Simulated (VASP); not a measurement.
# La2O3 (P-3m1) in VASP: a series of runs

Runs on La2O3. Level: LDA. Tasks: single point.

Program: VASP 6.6.1. These are calculated values, not measurements. Logs are shortened: lines on timing, memory, paths and dates and some standing lists are left out, and cuts for length are marked.

### Step 1. The cell of the first run

The structure is trigonal, space group P-3m1 (No. 164). The conventional cell has a = 3.920 Å, b = 3.920 Å, c = 6.100 Å, α = 90.00°, β = 90.00°, γ = 120.00°. Within 3.1 Å of La (site symmetry 3m) lie 7 O at 2.36 to 2.71 Å. Within 3.6 Å of O (site symmetry -3m) lie 6 La at 2.71 Å and 6 O at 3.13 Å. Within 3.2 Å of O (site symmetry 3m) lie 4 La at 2.36 to 2.44 Å and 6 O at 2.87 to 3.13 Å.

### Step 2. Single point, LDA

The input, INCAR:

```
SYSTEM = La2O3
PREC     = Accurate       ! precision mode
ENCUT    = 600            ! plane-wave cutoff, eV
EDIFF    = 1E-6           ! SCF threshold, eV
ISMEAR   = 0              ! smearing method
SIGMA    = 0.1            ! smearing width, eV
LREAL    = .FALSE.        ! projectors in reciprocal space
LASPH    = .TRUE.         ! aspherical terms in the spheres
NELM     = 200            ! most SCF steps
ALGO     = Normal         ! electronic algorithm
ISIF     = 2              ! what is computed and relaxed
LWAVE    = .FALSE.        ! write WAVECAR
LCHARG   = .TRUE.         ! write CHGCAR
LELF     = .TRUE.         ! ELF
LVHAR    = .TRUE.       
NBANDS   = 28             ! bands
GGA_COMPAT= .FALSE.      
LMAXMIX  = 6              ! l up to which the mixer works
```

The input, KPOINTS:

```
regular mesh
0
G
  6 6 4
  0 0 0
```

The input, POSCAR:

```
La2O3
1.0
    3.9200000000      0.0000000000      0.0000000000
   -1.9600000000      3.3948196000      0.0000000000
    0.0000000000      0.0000000000      6.1000000000
La O
2 3
Direct
    0.3333333000      0.6666667000      0.2450000000
    0.6666667000      0.3333333000      0.7550000000
    0.0000000000      0.0000000000      0.0000000000
    0.3333333000      0.6666667000      0.6450000000
    0.6666667000      0.3333333000      0.3550000000
```

Potentials or basis: VASP PAW LDA potentials, release 64 (La, O).

The run is started by

```bash
cat potpaw_LDA.64/La/POTCAR potpaw_LDA.64/O/POTCAR > POTCAR
mpirun -np 1 vasp_std > vasp.out
```

OUTCAR:

```text
SYSTEM = La2O3
   PREC = Accurate
   ENCUT = 600
   EDIFF = 1E-6
   ISMEAR = 0
   LREAL = .FALSE.
   LASPH = .TRUE.
   NELM = 200
   ISIF = 2

 ion  position               nearest neighbor table
   1  0.333  0.667  0.245-   5 2.36   5 2.36   5 2.36   4 2.44   3 2.71   3 2.71   3 2.71
   2  0.667  0.333  0.755-   4 2.36   4 2.36   4 2.36   5 2.44   3 2.71   3 2.71   3 2.71
   3  0.000  0.000  0.000-   1 2.71   2 2.71   2 2.71   1 2.71   2 2.71   1 2.71
   4  0.333  0.667  0.645-   2 2.36   2 2.36   2 2.36   1 2.44
   5  0.667  0.333  0.355-   1 2.36   1 2.36   1 2.36   2 2.44

  LATTYP: Found a hexagonal cell.
 ALAT       =     3.9200000000
 C/A-ratio  =     1.5561224490

  Lattice vectors:

 A1 = (   3.9200000000,   0.0000000000,   0.0000000000)
 A2 = (  -1.9600000000,   3.3948196000,   0.0000000000)
 A3 = (   0.0000000000,   0.0000000000,   6.1000000000)

Analysis of symmetry for initial positions (statically):
=====================================================================
 Subroutine PRICEL returns:
 Original cell was already a primitive cell.

 Routine SETGRP: Setting up the symmetry group for a
 hexagonal supercell.

 Subroutine GETGRP returns: Found 12 space group operations
 (whereof 12 operations were pure point group operations)
 out of a pool of 24 trial point group operations.

The static configuration has the point symmetry D_3d.

Analysis of symmetry for dynamics (positions and initial velocities):
=====================================================================
 Subroutine PRICEL returns:
 Original cell was already a primitive cell.

 Routine SETGRP: Setting up the symmetry group for a
 hexagonal supercell.

 Subroutine GETGRP returns: Found 12 space group operations
 (whereof 12 operations were pure point group operations)
 out of a pool of 24 trial point group operations.

The dynamic configuration has the point symmetry D_3d.

 Subroutine INISYM returns: Found 12 space group operations
 (whereof 12 operations are pure point group operations),
 and found     1 'primitive' translations

----------------------------------------------------------------------------------------

                                     Primitive cell

  volume of cell :      81.1769

  direct lattice vectors                    reciprocal lattice vectors
     3.920000000  0.000000000  0.000000000     0.255102041  0.147283231  0.000000000
    -1.960000000  3.394819600  0.000000000     0.000000000  0.294566462  0.000000000
[... 93 lines left out ...]
   NSW    =      0    number of steps for IOM
   IBRION =     -1    ionic relax: 0-MD 1-quasi-New 2-CG
   NFREE  =      0    steps in history (QN), initial steepest desc. (CG)
   ISIF   =      2    stress and relaxation
   ISYM   =      2    0-nonsym 1-usesym 2-fastsym
   POTIM  = 0.5000    time-step for ionic-motion
   TEBEG  =    0.0;   TEEND  =   0.0 temperature during run
   PSTRESS=    0.0 pullay stress
   NELECT =      40.0000    total number of electrons
   NUPDOWN=      -1.0000    fix difference up-down
   EMIN   =  10.00;   EMAX   =-10.00  energy-range for DOS
   EFERMI =   0.00;   METHOD = LEGACY
   ISMEAR =     0;   SIGMA  =   0.10  broadening in eV -4-tet -1-fermi 0-gaus
   EFERMI_NEDOS =   21; number of points for ismear=-14 and -15
   IALGO  =     38    algorithm
   IMIX   =      4    mixing-type and parameters
     AMIX     =   0.40;   BMIX     =  1.00
     AMIX_MAG =   1.60;   BMIX_MAG =  1.00
  volume/ion in A,a.u.               =      16.24       109.56
  Fermi-wavevector in a.u.,A,eV,Ry     =   1.293056  2.443521 22.748853  1.671994
  Thomas-Fermi vector in A             =   2.424725
   LORBIT       =      0    0 simple, 1 ext, 2 COOP (PROOUT), +10 PAW based schemes
   GGA     = CA    functional components
   LHFCALC =     F    Hartree Fock is set to
   AEXX    =    0.0000 exact exchange contribution
   IVDW    =     0    specifies the selected vdW correction
   LEPSILON=     F    determine dielectric tensor
   LRPA    =     F    only Hartree local field effects (RPA)
 non-spin polarized calculation
 Gauss-broadening in eV      SIGMA  =   0.10
  energy-cutoff  :      600.00
  volume of cell :       81.18
 maximum number of plane-waves:      2730
 NGX is ok and might be reduce to    32

 number of electron      40.0000000 magnetization

 Free energy of the ion-electron system (eV)
  ---------------------------------------------------
  ext. energy  EPLUGINS =         0.00000000
  ---------------------------------------------------
  free energy    TOTEN  =       -45.84559006 eV

  energy without entropy =      -45.84559006  energy(sigma->0) =      -45.84559006

 E-fermi :   6.1867     XC(G=0): -10.9712

 val. band max:        5.7098569022   @ k =   0.5000   0.0000   0.5000
 cond. band min:       9.4591102278   @ k =   0.5000   0.0000   0.0000
 fundamental gap:      3.7492533255
 Fermi energy:         6.1866994373

 k-point     1 :       0.0000    0.0000    0.0000
  band No.  band energies     occupation
      1     -23.8690      2.00000
      2     -23.6094      2.00000
      3     -10.9924      2.00000
      4      -9.5907      2.00000
      5      -9.2342      2.00000
      6      -7.3701      2.00000
[... 733 lines left out ...]
     27      11.0134      0.00000
     28      11.0484      0.00000

------------------------ aborting loop because EDIFF is reached ----------------------------------------

  FORCE on cell =-STRESS in cart. coord.  units (eV):
  Direction    XX          YY          ZZ          XY          YZ          ZX
  --------------------------------------------------------------------------------------
  -------------------------------------------------------------------------------------
  Total       -2.9719875     -2.9719876     -2.8601309      0.0000000      0.0000000      0.0000000
  in kB      -58.6576911    -58.6576917    -56.4499931      0.0000000      0.0000000      0.0000000
  external PRESSURE =     -57.9217919 kB  Pullay stress =       0.0000000 kB

 VOLUME and BASIS-vectors are now :
 -----------------------------------------------------------------------------
  energy-cutoff  :      600.00
  volume of cell :       81.18
      direct lattice vectors                 reciprocal lattice vectors
     3.920000000  0.000000000  0.000000000     0.255102041  0.147283231  0.000000000
    -1.960000000  3.394819600  0.000000000     0.000000000  0.294566462  0.000000000
     0.000000000  0.000000000  6.100000000     0.000000000  0.000000000  0.163934426

 POSITION                                       TOTAL-FORCE (eV/Angst)
 -----------------------------------------------------------------------------------
     -0.00000      2.26321      1.49450        -0.000000      0.000000      0.288996
      1.96000      1.13161      4.60550         0.000000     -0.000000     -0.288996
      0.00000      0.00000      0.00000         0.000000      0.000000      0.000000
     -0.00000      2.26321      3.93450        -0.000000      0.000000      0.055709
      1.96000      1.13161      2.16550         0.000000     -0.000000     -0.055709
 -----------------------------------------------------------------------------------
    total drift:                                0.000000      0.000000      0.000000

  FREE ENERGIE OF THE ION-ELECTRON SYSTEM (eV)
  ---------------------------------------------------
  free  energy   TOTEN  =       -45.8455900631 eV

  energy  without entropy=      -45.8455900631  energy(sigma->0) =      -45.84559006
```

OSZICAR:

```text
N       E                     dE             d eps       ncg     rms          rms(c)
DAV:   1     0.474769199238E+03    0.47477E+03   -0.16954E+04  1384   0.246E+03
DAV:   2     0.806694147748E+02   -0.39410E+03   -0.37245E+03  1784   0.363E+02
DAV:   3    -0.366374058981E+02   -0.11731E+03   -0.11226E+03  2188   0.206E+02
DAV:   4    -0.505137968535E+02   -0.13876E+02   -0.13837E+02  2260   0.742E+01
DAV:   5    -0.514520419677E+02   -0.93825E+00   -0.93756E+00  2328   0.209E+01    0.147E+01
DAV:   6    -0.461085197994E+02    0.53435E+01   -0.49324E+01  2128   0.381E+01    0.776E+00
DAV:   7    -0.459399061178E+02    0.16861E+00   -0.56910E+00  2608   0.211E+01    0.348E+00
DAV:   8    -0.458657763491E+02    0.74130E-01   -0.69096E-01  2312   0.616E+00    0.120E+00
DAV:   9    -0.458444507663E+02    0.21326E-01   -0.10827E-01  2432   0.229E+00    0.339E-01
DAV:  10    -0.458453908700E+02   -0.94010E-03   -0.21406E-02  2320   0.898E-01    0.173E-01
DAV:  11    -0.458458190040E+02   -0.42813E-03   -0.74815E-03  2560   0.577E-01    0.133E-01
DAV:  12    -0.458455897331E+02    0.22927E-03   -0.33228E-03  2256   0.306E-01    0.418E-02
DAV:  13    -0.458456128884E+02   -0.23155E-04   -0.93394E-04  2360   0.188E-01    0.353E-02
DAV:  14    -0.458455889409E+02    0.23947E-04   -0.19913E-04  2344   0.109E-01    0.507E-03
DAV:  15    -0.458455900584E+02   -0.11175E-05   -0.11975E-05  2056   0.267E-02    0.333E-03
DAV:  16    -0.458455900631E+02   -0.46803E-08   -0.12427E-06  1304   0.109E-02
   1 F= -.45845590E+02 E0= -.45845590E+02  d E =-.661130E-12
```

stdout:

```text
POSCAR found type information on POSCAR LaO
 POSCAR found :  2 types and       5 ions
 scaLAPACK will be used
 LDA part: xc-table for (Slater(with rela. corr.)+CA(PZ))
 , standard interpolation
 POSCAR, INCAR and KPOINTS ok, starting setup
 FFT: planning ... GRIDC
 FFT: planning ... GRID_SOFT
 FFT: planning ... GRID
 WAVECAR not read
 entering main loop
```

Wall time 73 s (1 thread of Intel Xeon 8481C, shared host); peak memory 0.23 GiB.

Results:

* Free energy: -45.8456 eV
* Pressure: -5.8 GPa
* Largest force: 0.289 eV/Å
* Band gap on the k mesh: 3.75 eV (least direct gap 3.82 eV)

Forces in eV/Å, atoms in the order of the input:
```
La   0.000  0.000  0.289
La   0.000  0.000 -0.289
O    0.000  0.000  0.000
O    0.000  0.000  0.056
O    0.000  0.000 -0.056
```

Caveat: the cell stands under tension; spin-orbit coupling is left out, which moves the levels of the heavy elements. A k mesh can miss the band edges.

### Step 3. Single point, LDA

This run uses another cell than the first one, of 15.54 Å³/atom.

INCAR, as its differences from that of step 2:

```diff
@@ -5,3 +5,3 @@
 ISMEAR   = 0              ! smearing method
-SIGMA    = 0.1            ! smearing width, eV
+SIGMA    = 0.02           ! smearing width, eV
 LREAL    = .FALSE.        ! projectors in reciprocal space
@@ -12,5 +12,4 @@
 LWAVE    = .FALSE.        ! write WAVECAR
-LCHARG   = .TRUE.         ! write CHGCAR
-LELF     = .TRUE.         ! ELF
-LVHAR    = .TRUE.       
+LCHARG   = .FALSE.        ! write CHGCAR
+GGA      = CA             ! functional
 NBANDS   = 28             ! bands
```

The input, KPOINTS:

```
regular mesh
0
G
  9 9 4
  0 0 0
```

The input, POSCAR:

```
La2O3
1.0
    3.8830421923      0.0000000000      0.0000000000
   -1.9415210961      3.3628131825      0.0000000000
    0.0000000000      0.0000000000      5.9509209656
La O
2 3
Direct
    0.3333333333      0.6666666667      0.2439838128
    0.6666666667      0.3333333333      0.7560161872
    0.0000000000      0.0000000000      0.0000000000
    0.3333333333      0.6666666667      0.6465902756
    0.6666666667      0.3333333333      0.3534097244
```

Potentials or basis: VASP PAW LDA potentials, release 64 (La, O).

The run is started by

```bash
cat potpaw_LDA.64/La/POTCAR potpaw_LDA.64/O/POTCAR > POTCAR
mpirun -np 1 vasp_std > vasp.out
```

OUTCAR:

```text
SYSTEM = La2O3
   PREC = Accurate
   ENCUT = 600
   EDIFF = 1E-6
   ISMEAR = 0
   LREAL = .FALSE.
   LASPH = .TRUE.
   NELM = 200
   ISIF = 2
   GGA = CA

 ion  position               nearest neighbor table
   1  0.333  0.667  0.244-   5 2.33   5 2.33   5 2.33   4 2.40   3 2.67   3 2.67   3 2.67   2 3.67
                             2 3.67   2 3.67
   2  0.667  0.333  0.756-   4 2.33   4 2.33   4 2.33   5 2.40   3 2.67   3 2.67   3 2.67   1 3.67
                             1 3.67   1 3.67
   3  0.000  0.000  0.000-   1 2.67   2 2.67   1 2.67   2 2.67   2 2.67   1 2.67
   4  0.333  0.667  0.647-   2 2.33   2 2.33   2 2.33   1 2.40
   5  0.667  0.333  0.353-   1 2.33   1 2.33   1 2.33   2 2.40

  LATTYP: Found a hexagonal cell.
 ALAT       =     3.8830421923
 C/A-ratio  =     1.5325408973

  Lattice vectors:

 A1 = (   3.8830421923,   0.0000000000,   0.0000000000)
 A2 = (  -1.9415210961,   3.3628131825,   0.0000000000)
 A3 = (   0.0000000000,   0.0000000000,   5.9509209656)

Analysis of symmetry for initial positions (statically):
=====================================================================
 Subroutine PRICEL returns:
 Original cell was already a primitive cell.

 Routine SETGRP: Setting up the symmetry group for a
 hexagonal supercell.

 Subroutine GETGRP returns: Found 12 space group operations
 (whereof 12 operations were pure point group operations)
 out of a pool of 24 trial point group operations.

The static configuration has the point symmetry D_3d.

Analysis of symmetry for dynamics (positions and initial velocities):
=====================================================================
 Subroutine PRICEL returns:
 Original cell was already a primitive cell.

 Routine SETGRP: Setting up the symmetry group for a
 hexagonal supercell.

 Subroutine GETGRP returns: Found 12 space group operations
 (whereof 12 operations were pure point group operations)
 out of a pool of 24 trial point group operations.
[... 127 lines left out ...]
     AMIX_MAG =   1.60;   BMIX_MAG =  1.00
  volume/ion in A,a.u.               =      15.54       104.88
  Fermi-wavevector in a.u.,A,eV,Ry     =   1.312024  2.479366 23.421168  1.721407
  Thomas-Fermi vector in A             =   2.442445
   LORBIT       =      0    0 simple, 1 ext, 2 COOP (PROOUT), +10 PAW based schemes
   GGA     = CA    functional components
   LHFCALC =     F    Hartree Fock is set to
   AEXX    =    0.0000 exact exchange contribution
   IVDW    =     0    specifies the selected vdW correction
   LEPSILON=     F    determine dielectric tensor
   LRPA    =     F    only Hartree local field effects (RPA)
 non-spin polarized calculation
 Gauss-broadening in eV      SIGMA  =   0.02
  energy-cutoff  :      600.00
  volume of cell :       77.71
 maximum number of plane-waves:      2621
 NGX is ok and might be reduce to    32

 number of electron      39.9999994 magnetization

 Free energy of the ion-electron system (eV)
  ---------------------------------------------------
  ext. energy  EPLUGINS =         0.00000000
  ---------------------------------------------------
  free energy    TOTEN  =       -45.90518380 eV

  energy without entropy =      -45.90518380  energy(sigma->0) =      -45.90518380

 E-fermi :   6.3583     XC(G=0): -11.1855

 val. band max:        6.1832209298   @ k =   0.4444   0.0000   0.5000
 cond. band min:       9.9332301784   @ k =   0.3333   0.3333   0.0000
 fundamental gap:      3.7500092486
 Fermi energy:         6.3582578909

 k-point     1 :       0.0000    0.0000    0.0000
  band No.  band energies     occupation
      1     -23.3137      2.00000
      2     -22.9824      2.00000
      3     -10.7217      2.00000
      4      -9.2781      2.00000
      5      -8.8533      2.00000
      6      -6.8109      2.00000
[... 733 lines left out ...]
     27      11.7152      0.00000
     28      11.8165      0.00000

 [... further k-points ...]

------------------------ aborting loop because EDIFF is reached ----------------------------------------

  FORCE on cell =-STRESS in cart. coord.  units (eV):
  Direction    XX          YY          ZZ          XY          YZ          ZX
  --------------------------------------------------------------------------------------
  -------------------------------------------------------------------------------------
  Total       -0.0987727     -0.0987727     -0.1035640     -0.0000000      0.0000000      0.0000000
  in kB       -2.0365181     -2.0365181     -2.1353064     -0.0000000      0.0000000      0.0000000
  external PRESSURE =      -2.0694475 kB  Pullay stress =       0.0000000 kB

 VOLUME and BASIS-vectors are now :
 -----------------------------------------------------------------------------
  energy-cutoff  :      600.00
  volume of cell :       77.71
      direct lattice vectors                 reciprocal lattice vectors
     3.883042192  0.000000000  0.000000000     0.257530037  0.148685036  0.000000000
    -1.941521096  3.362813183  0.000000000     0.000000000  0.297370073  0.000000000
     0.000000000  0.000000000  5.950920966     0.000000000  0.000000000  0.168041217

 POSITION                                       TOTAL-FORCE (eV/Angst)
 -----------------------------------------------------------------------------------
     -0.00000      2.24188      1.45193        -0.000000      0.000000     -0.009145
      1.94152      1.12094      4.49899         0.000000     -0.000000      0.009145
      0.00000      0.00000      0.00000        -0.000000      0.000000      0.000000
     -0.00000      2.24188      3.84781         0.000000     -0.000000      0.000174
      1.94152      1.12094      2.10311        -0.000000      0.000000     -0.000174
 -----------------------------------------------------------------------------------
    total drift:                               -0.000000      0.000000      0.000000

  FREE ENERGIE OF THE ION-ELECTRON SYSTEM (eV)
  ---------------------------------------------------
  free  energy   TOTEN  =       -45.9051838031 eV

  energy  without entropy=      -45.9051838031  energy(sigma->0) =      -45.90518380
```

stdout:

```text
POSCAR found type information on POSCAR LaO
 POSCAR found :  2 types and       5 ions
 scaLAPACK will be used
 LDA part: xc-table for (Slater(with rela. corr.)+CA(PZ))
 , standard interpolation
 POSCAR, INCAR and KPOINTS ok, starting setup
 FFT: planning ... GRIDC
 FFT: planning ... GRID_SOFT
 FFT: planning ... GRID
 WAVECAR not read
 entering main loop
```

Wall time 1.9 min (1 thread of Intel Xeon 8481C, shared host); peak memory 0.26 GiB.

What came out:

```
Free energy            : -45.9052 eV
Pressure               : -0.2 GPa
Largest force          : 0.009 eV/Å
Band gap on the k mesh : 3.75 eV (least direct gap 3.80 eV)
```

Forces in eV/Å, atoms in the order of the input:
```
La   0.000  0.000 -0.009
La   0.000  0.000  0.009
O    0.000  0.000  0.000
O    0.000  0.000  0.000
O    0.000  0.000  0.000
```

Caveat: spin-orbit coupling is left out, which moves the levels of the heavy elements. A k mesh can miss the band edges.
